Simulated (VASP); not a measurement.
# Si21H10F2 in VASP: single point with PBE

Aim: the single point of Si21H10F2 with PBE.

All numbers are computed with VASP 6.6.1; they aren't measurements. Logs are shortened: lines on timing, memory, paths and dates and some standing lists are left out, and cuts for length are marked.

**1. The cell of the first run**

The cell holds a slab with vacuum, 33 atoms: a = 7.679 Å, b = 7.679 Å, c = 19.254 Å, α = 90.00°, β = 90.00°, γ = 90.00°.

**2. Single point, PBE**

The input, INCAR:

```
SYSTEM = Si21H10F2
PREC = Accurate
ENCUT = 520
EDIFF = 1E-6
ISMEAR = 0
SIGMA = 0.02
LREAL = Auto
LASPH = .True.
NELM = 120
ALGO = Normal
ISIF = 2
LWAVE = .False.
LCHARG = .True.
GGA = PE
LELF = .True.
LVHAR = .True.
NBANDS = 76
GGA_COMPAT = .False.
NELMDL = -8
```

The input, KPOINTS:

```
regular mesh
0
Gamma
  2 2 1
  0 0 0
```

The input, POSCAR:

```
Si21H10F2
1.0
    7.6791800000      0.0000000000      0.0000000000
    0.0000000000      7.6791800000      0.0000000000
    0.0000000000      0.0000000000     19.2543620000
H Si F
10 21 2
Direct
    0.4093920184      0.0000000000      0.0519362833
    0.0906079816      0.0000000000      0.0519362833
    0.9093920184      0.0000000000      0.0519362833
    0.5906079816      0.0000000000      0.0519362833
    0.4093920184      0.5000000000      0.0519362833
    0.0906079816      0.5000000000      0.0519362833
    0.9093920184      0.5000000000      0.0519362833
    0.5906079816      0.5000000000      0.0519362833
    0.2466041947      0.4839454213      0.4473137567
    0.7522106527      0.4732925911      0.4454890793
    0.2500000000      0.0000000000      0.0968871365
    0.7500000000      0.0000000000      0.0968871365
    0.2500000000      0.5000000000      0.0968871365
    0.7500000000      0.5000000000      0.0968871365
    0.2469402983      0.2504807805      0.1638997958
    0.7458624489      0.2496911129      0.1651084050
    0.2513444144      0.7500600325      0.1699204056
    0.7511916637      0.7496831693      0.1701301243
   -0.0018982496      0.2498702987      0.2324488861
    0.4937596202      0.2561901140      0.2340600535
    0.0020401918      0.7477498900      0.2429934059
    0.5012464873      0.7497745853      0.2436629165
    0.0151018729      0.0100725598      0.3075207062
    0.5067808021      0.0143758839      0.3080614149
    0.0022085691      0.4865790358      0.3095581666
    0.4988502679      0.4914083275      0.3114922738
    0.2536244755      0.0947424074      0.3797698932
    0.7652792355      0.0958099693      0.3704707017
    0.2506038405      0.4101977034      0.3752258839
    0.7510305788      0.4087859641      0.3719583126
    0.5425571480      0.0307220302      0.4493792627
    0.1693575356      0.0131662495      0.4520690948
    0.5408102167     -0.1783673517      0.4663984192
```

Potentials or basis: VASP PAW PBE potentials, release 64 (H, Si, F).

On the command line:

```bash
> cat potpaw_PBE.64/H/POTCAR potpaw_PBE.64/Si/POTCAR potpaw_PBE.64/F/POTCAR > POTCAR
> mpirun -np 1 vasp_std > vasp.out
```

OUTCAR:

```text
SYSTEM = Si21H10F2
   PREC = Accurate
   ENCUT = 520
   EDIFF = 1E-6
   ISMEAR = 0
   LREAL = Auto
   LASPH = .True.
   NELM = 120
   ISIF = 2
   GGA = PE
   NELMDL = -8

 ion  position               nearest neighbor table
   1  0.409  0.000  0.052-  11 1.50
   2  0.091  0.000  0.052-  11 1.50
   3  0.909  0.000  0.052-  12 1.50
   4  0.591  0.000  0.052-  12 1.50
   5  0.409  0.500  0.052-  13 1.50
   6  0.091  0.500  0.052-  13 1.50
   7  0.909  0.500  0.052-  14 1.50
   8  0.591  0.500  0.052-  14 1.50
   9  0.247  0.484  0.447-  29 1.50
  10  0.752  0.473  0.445-  30 1.50
  11  0.250  0.000  0.097-   1 1.50   2 1.50  15 2.32  17 2.38
  12  0.750  0.000  0.097-   3 1.50   4 1.50  16 2.32  18 2.38
  13  0.250  0.500  0.097-   5 1.50   6 1.50  15 2.31  17 2.38
  14  0.750  0.500  0.097-   7 1.50   8 1.50  16 2.33  18 2.38
  15  0.247  0.250  0.164-  13 2.31  11 2.32  19 2.32  20 2.33
  16  0.746  0.250  0.165-  12 2.32  14 2.33  19 2.33  20 2.35
  17  0.251  0.750  0.170-  21 2.38  11 2.38  13 2.38  22 2.39
  18  0.751  0.750  0.170-  14 2.38  21 2.38  12 2.38  22 2.39
  19  0.998  0.250  0.232-  15 2.32  16 2.33  23 2.34  25 2.35
  20  0.494  0.256  0.234-  15 2.33  26 2.34  24 2.34  16 2.35
  21  0.002  0.748  0.243-  23 2.37  17 2.38  25 2.38  18 2.38
  22  0.501  0.750  0.244-  26 2.38  24 2.38  18 2.39  17 2.39
  23  0.015  0.010  0.308-  19 2.34  28 2.36  21 2.37  27 2.39
  24  0.507  0.014  0.308-  20 2.34  22 2.38  28 2.40  27 2.46  31 2.74
  25  0.002  0.487  0.310-  19 2.35  30 2.35  29 2.36  21 2.38
  26  0.499  0.491  0.311-  20 2.34  30 2.35  29 2.35  22 2.38
  27  0.254  0.095  0.380-  32 1.66  23 2.39  29 2.42  24 2.46  31 2.64
  28  0.765  0.096  0.370-  31 2.34  23 2.36  24 2.40  30 2.41
  29  0.251  0.410  0.375-   9 1.50  26 2.35  25 2.36  27 2.42
  30  0.751  0.409  0.372-  10 1.50  26 2.35  25 2.35  28 2.41
  31  0.543  0.031  0.449-  33 1.64  28 2.34  27 2.64  24 2.74
  32  0.169  0.013  0.452-  27 1.66
  33  0.541  0.822  0.466-  31 1.64

  LATTYP: Found a simple tetragonal cell.
 ALAT       =     7.6791800000
 C/A-ratio  =     2.5073460968

  Lattice vectors:

 A1 = (   7.6791800000,   0.0000000000,   0.0000000000)
 A2 = (   0.0000000000,   7.6791800000,   0.0000000000)
 A3 = (   0.0000000000,   0.0000000000,  19.2543620000)

Analysis of symmetry for initial positions (statically):
=====================================================================
 Subroutine PRICEL returns:
 Original cell was already a primitive cell.

 Routine SETGRP: Setting up the symmetry group for a
 simple tetragonal supercell.

 Subroutine GETGRP returns: Found  1 space group operations
 (whereof  1 operations were pure point group operations)
 out of a pool of 16 trial point group operations.

The static configuration has the point symmetry C_1 .

Analysis of symmetry for dynamics (positions and initial velocities):
=====================================================================
 Subroutine PRICEL returns:
 Original cell was already a primitive cell.

 Routine SETGRP: Setting up the symmetry group for a
 simple tetragonal supercell.

 Subroutine GETGRP returns: Found  1 space group operations
 (whereof  1 operations were pure point group operations)
 out of a pool of 16 trial point group operations.

The dynamic configuration has the point symmetry C_1 .

 Subroutine INISYM returns: Found  1 space group operations
 (whereof  1 operations are pure point group operations),
 and found     1 'primitive' translations

----------------------------------------------------------------------------------------

                                     Primitive cell

  volume of cell :    1135.4260

  direct lattice vectors                    reciprocal lattice vectors
     7.679180000  0.000000000  0.000000000     0.130222237  0.000000000  0.000000000
     0.000000000  7.679180000  0.000000000     0.000000000  0.130222237  0.000000000
     0.000000000  0.000000000 19.254362000     0.000000000  0.000000000  0.051936283

  length of vectors
     7.679180000  7.679180000 19.254362000     0.130222237  0.130222237  0.051936283

  position of ions in fractional coordinates (direct lattice)
     0.409392018  0.000000000  0.051936283
     0.090607982  0.000000000  0.051936283
     0.909392018  0.000000000  0.051936283
     0.590607982  0.000000000  0.051936283
     0.409392018  0.500000000  0.051936283
     0.090607982  0.500000000  0.051936283
[... 25 lines left out ...]
     0.169357536  0.013166250  0.452069095
     0.540810217  0.821632648  0.466398419

  ion indices of the primitive-cell ions
   primitive index   ion index
                 1           1
                 2           2
                 3           3
                 4           4
                 5           5
                 6           6
[... 25 lines left out ...]
                32          32
                33          33

----------------------------------------------------------------------------------------

 KPOINTS: regular mesh

Automatic generation of k-mesh.
 Grid dimensions read from file:
 generate k-points for:    2    2    1

 Generating k-lattice:

  Cartesian coordinates                     Fractional coordinates (reciprocal lattice)
     0.065111119  0.000000000  0.000000000     0.500000000  0.000000000  0.000000000
     0.000000000  0.065111119  0.000000000     0.000000000  0.500000000  0.000000000
     0.000000000  0.000000000  0.051936283     0.000000000  0.000000000  1.000000000

  Length of vectors
     0.065111119  0.065111119  0.051936283

  Shift w.r.t. Gamma in fractional coordinates (k-lattice)
     0.000000000  0.000000000  0.000000000

 Subroutine IBZKPT returns following result:
 ===========================================

 Found      4 irreducible k-points:

 Following reciprocal coordinates:
            Coordinates               Weight
  0.000000  0.000000  0.000000      1.000000
  0.500000  0.000000  0.000000      1.000000
  0.000000  0.500000  0.000000      1.000000
  0.500000  0.500000  0.000000      1.000000
   k-points           NKPTS =      4   k-points in BZ     NKDIM =      4   number of bands    NBANDS=     76
   number of dos      NEDOS =    301   number of ions     NIONS =     33
   total plane-waves  NPLWV = 518400
   dimension x,y,z NGX =    60 NGY =   60 NGZ =  144
   dimension x,y,z NGXF=   120 NGYF=  120 NGZF=  288
   ions per type =              10  21   2
   NGX,Y,Z   is equivalent  to a cutoff of  12.99, 12.99, 12.43 a.u.
   NGXF,Y,Z  is equivalent  to a cutoff of  25.98, 25.98, 24.87 a.u.
 SYSTEM =  Si21H10F2
   PREC   = accura    normal or accurate (medium, high low for compatibility)
   ISTART =      0    job   : 0-new  1-cont  2-samecut
   ICHARG =      2    charge: 1-file 2-atom 10-const
   ISPIN  =      1    spin polarized calculation?
   LNONCOLLINEAR =      F non collinear calculations
   LSORBIT =      F    spin-orbit coupling
   LASPH  =      T    aspherical Exc in radial PAW
   ENCUT  =  520.0 eV  38.22 Ry    6.18 a.u.  14.28 14.28 35.80*2*pi/ulx,y,z
   NELM   =    120;   NELMIN=  2; NELMDL= -8     # of ELM steps
   EDIFF  = 0.1E-05   stopping-criterion for ELM
   LREAL  =      T    real-space projection
   EDIFFG = 0.1E-04   stopping-criterion for IOM
   NSW    =      0    number of steps for IOM
   IBRION =     -1    ionic relax: 0-MD 1-quasi-New 2-CG
   NFREE  =      0    steps in history (QN), initial steepest desc. (CG)
   ISIF   =      2    stress and relaxation
   ISYM   =      2    0-nonsym 1-usesym 2-fastsym
   POTIM  = 0.5000    time-step for ionic-motion
   TEBEG  =    0.0;   TEEND  =   0.0 temperature during run
   PSTRESS=    0.0 pullay stress
   NELECT =     108.0000    total number of electrons
   NUPDOWN=      -1.0000    fix difference up-down
   EMIN   =  10.00;   EMAX   =-10.00  energy-range for DOS
   EFERMI =   0.00;   METHOD = LEGACY
   ISMEAR =     0;   SIGMA  =   0.02  broadening in eV -4-tet -1-fermi 0-gaus
   EFERMI_NEDOS =   21; number of points for ismear=-14 and -15
   IALGO  =     38    algorithm
   IMIX   =      4    mixing-type and parameters
     AMIX     =   0.40;   BMIX     =  1.00
     AMIX_MAG =   1.60;   BMIX_MAG =  1.00
  volume/ion in A,a.u.               =      34.41       232.19
  Fermi-wavevector in a.u.,A,eV,Ry     =   0.747303  1.412197  7.598325  0.558461
  Thomas-Fermi vector in A             =   1.843326
   LORBIT       =      0    0 simple, 1 ext, 2 COOP (PROOUT), +10 PAW based schemes
   GGA     = PE    functional components
   LHFCALC =     F    Hartree Fock is set to
   AEXX    =    0.0000 exact exchange contribution
   IVDW    =     0    specifies the selected vdW correction
   LEPSILON=     F    determine dielectric tensor
   LRPA    =     F    only Hartree local field effects (RPA)
 non-spin polarized calculation
 Gauss-broadening in eV      SIGMA  =   0.02
  energy-cutoff  :      520.00
  volume of cell :     1135.43
 maximum number of plane-waves:     30544
 NGX is ok and might be reduce to    60

 number of electron     107.9999997 magnetization

 Free energy of the ion-electron system (eV)
  ---------------------------------------------------
  ext. energy  EPLUGINS =         0.00000000
  ---------------------------------------------------
  free energy    TOTEN  =      -153.30383786 eV

  energy without entropy =     -153.30383786  energy(sigma->0) =     -153.30383786

 E-fermi :  -0.6278     XC(G=0):  -4.6772

 val. band max:       -0.7839678141   @ k =   0.0000   0.5000   0.0000
 cond. band min:       0.2062018165   @ k =   0.0000   0.0000   0.0000
 fundamental gap:      0.9901696306
 Fermi energy:        -0.6278175729

 k-point     1 :       0.0000    0.0000    0.0000
  band No.  band energies     occupation
      1     -25.5028      2.00000
      2     -25.2067      2.00000
      3     -12.2399      2.00000
      4     -11.2521      2.00000
      5     -10.4905      2.00000
      6     -10.3125      2.00000
[... 58 lines left out ...]
     65       1.8268      0.00000
     66       1.9082      0.00000

 k-point     2 :       0.5000    0.0000    0.0000
  band No.  band energies     occupation
      1     -25.5028      2.00000
      2     -25.2068      2.00000
      3     -11.7877      2.00000
      4     -11.6494      2.00000
      5     -10.8857      2.00000
      6     -10.6604      2.00000
[... 58 lines left out ...]
     65       2.1389      0.00000
     66       2.2444      0.00000

 k-point     3 :       0.0000    0.5000    0.0000
  band No.  band energies     occupation
      1     -25.5029      2.00000
      2     -25.2067      2.00000
      3     -11.9666      2.00000
      4     -11.4322      2.00000
      5     -10.9730      2.00000
      6     -10.3814      2.00000
[... 58 lines left out ...]
     65       2.1382      0.00000
     66       2.1951      0.00000

 k-point     4 :       0.5000    0.5000    0.0000
  band No.  band energies     occupation
      1     -25.5028      2.00000
      2     -25.2068      2.00000
      3     -11.5481      2.00000
      4     -11.3254      2.00000
      5     -10.9520      2.00000
      6     -10.8949      2.00000
[... 58 lines left out ...]
     65       2.7133      0.00000
     66       2.7673      0.00000
 [bands above 66 left out]

------------------------ aborting loop because EDIFF is reached ----------------------------------------

  FORCE on cell =-STRESS in cart. coord.  units (eV):
  Direction    XX          YY          ZZ          XY          YZ          ZX
  --------------------------------------------------------------------------------------
  -------------------------------------------------------------------------------------
  Total       16.7484208      1.6156570     -0.1487497     -0.4478820     -0.1670826     -0.1247727
  in kB       23.6333681      2.2798219     -0.2098978     -0.6319974     -0.2357670     -0.1760643
  external PRESSURE =       8.5677641 kB  Pullay stress =       0.0000000 kB

 VOLUME and BASIS-vectors are now :
 -----------------------------------------------------------------------------
  energy-cutoff  :      520.00
  volume of cell :     1135.43
      direct lattice vectors                 reciprocal lattice vectors
     7.679180000  0.000000000  0.000000000     0.130222237  0.000000000  0.000000000
     0.000000000  7.679180000  0.000000000     0.000000000  0.130222237  0.000000000
     0.000000000  0.000000000 19.254362000     0.000000000  0.000000000  0.051936283

 POSITION                                       TOTAL-FORCE (eV/Angst)
 -----------------------------------------------------------------------------------
      3.14379      0.00000      1.00000        -0.632548     -0.074442     -0.002802
      0.69580      0.00000      1.00000         0.630641     -0.094767     -0.004425
      6.98338      0.00000      1.00000        -0.615335     -0.049559      0.018923
      4.53539      0.00000      1.00000         0.635576     -0.106178     -0.006701
      3.14379      3.83959      1.00000        -0.632572      0.075036     -0.019384
      0.69580      3.83959      1.00000         0.619540      0.115313     -0.005846
[... 25 lines left out ...]
      1.30053      0.10111      8.70430        -0.062183     -0.059051      0.139355
      4.15298      6.30947      8.98020        -0.003644     -0.167476      0.036923
 -----------------------------------------------------------------------------------
    total drift:                               -0.006278      0.000767      0.005636

  FREE ENERGIE OF THE ION-ELECTRON SYSTEM (eV)
  ---------------------------------------------------
  free  energy   TOTEN  =      -153.3038378650 eV

  energy  without entropy=     -153.3038378650  energy(sigma->0) =     -153.30383786
```

Run time: 23 min. Hardware: 1 thread of Oxide Virtual Turin-like, shared host; peak memory 1 GiB.

Results:

- Free energy: -153.3038 eV
- Largest force: 0.644 eV/Å
- Band gap on the k mesh: 0.99 eV (least direct gap 1.11 eV)

Forces in eV/Å, atoms in the order of the input:
```
H   -0.633 -0.074 -0.003
H    0.631 -0.095 -0.004
H   -0.615 -0.050  0.019
H    0.636 -0.106 -0.007
H   -0.633  0.075 -0.019
H    0.620  0.115 -0.006
H   -0.619  0.048  0.008
H    0.627  0.097 -0.011
H   -0.001 -0.002 -0.006
H    0.000 -0.003 -0.009
Si   0.025 -0.235 -0.023
Si  -0.058 -0.209  0.070
Si   0.066  0.275 -0.069
Si  -0.040  0.165  0.065
Si  -0.002  0.005  0.003
Si   0.000  0.000  0.000
Si   0.003 -0.001 -0.001
Si   0.002 -0.006 -0.002
Si  -0.006 -0.001 -0.003
Si  -0.002 -0.009  0.001
Si  -0.002  0.002  0.001
Si  -0.005  0.004  0.000
Si  -0.006  0.000  0.011
Si   0.009  0.004 -0.006
Si   0.002 -0.006 -0.002
Si   0.001 -0.001  0.003
Si   0.079  0.069 -0.143
Si  -0.014 -0.005 -0.010
Si   0.005  0.001 -0.001
Si   0.000  0.004  0.008
Si  -0.004  0.165 -0.040
F   -0.062 -0.059  0.139
F   -0.004 -0.167  0.037
```

Levels at points of the mesh, in eV from the valence-band top:
```
           k point  band 50  band 51  band 52  band 53  band 54  band 55  band 56  band 57  band 58  band 59
(0.00, 0.00, 0.00)    -0.99    -0.87    -0.75    -0.57    -0.12     0.99     1.27     1.39     1.59     1.97
(0.50, 0.00, 0.00)    -1.13    -1.02    -0.69    -0.64    -0.48     1.56     1.84     1.90     2.11     2.24
(0.00, 0.50, 0.00)    -1.41    -1.27    -0.84    -0.47     0.00     1.18     1.46     1.88     2.00     2.13
(0.50, 0.50, 0.00)    -1.46    -1.39    -1.14    -0.98    -0.45     1.64     1.89     2.02     2.09     2.34
```

Caveat: there is no dipole correction, which matters where the two faces differ.
